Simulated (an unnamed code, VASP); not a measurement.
# Two plane-wave programs on SiNi

```
Si Ni
1.0
     0.00000    3.36513    5.73334
     5.18366    0.00000    5.73334
     5.18366    3.36513    0.00000
Si Ni
8 8
Direct
  0.25393 0.32576 0.49607
  0.75393 0.82576 0.99607
  0.24607 0.17424 0.00393
  0.74607 0.67424 0.50393
  0.17424 0.74607 0.57576
  0.67424 0.24607 0.07576
  0.32576 0.75393 0.92424
  0.82576 0.25393 0.42424
  0.21577 0.47462 0.03423
  0.71577 0.97462 0.53423
  0.28423 0.02538 0.46577
  0.78423 0.52538 0.96577
  0.02538 0.78423 0.22462
  0.52538 0.28423 0.72462
  0.47462 0.71577 0.27538
  0.97462 0.21577 0.77538
```

Alike in both runs: task single point; functional PBE; k mesh 4 × 4 × 4; occupations fermi-dirac, width 0.5 eV; no spin polarisation.

```csv
,VASP,unnamed code
version,VASP 6.6.1,unnamed code
potentials or method,"VASP PAW PBE potentials, release 64 (Si, Ni)",plane-wave PAW DFT
plane-wave cutoff (eV),600,420
valence electrons in the cell,112,176
```

```tsv
	VASP	unnamed code	unnamed code less VASP
rms of the force components (eV/Å)	0.005	0.001	-0.0033
```

Atom by atom the forces differ by 0.005 eV/Å (rms over components). VASP's potentials hold 112 valence electrons a cell and the unnamed code's 176, so a difference there can come from the potentials and not from the codes.

Run times:

- unnamed code: 6.2 s of wall time on 4 threads of an AMD EPYC 7R43 (Zen 3), started by `dft run input.yaml --threads 4 --pin off --max-ram 9420MiB --backend cpu --events-out ev --progress --plain --runs-dir out`.

Each time is that of a single run on a shared host, so it is rough. A run may also have computed things that aren't shown. The unnamed code was a development build.
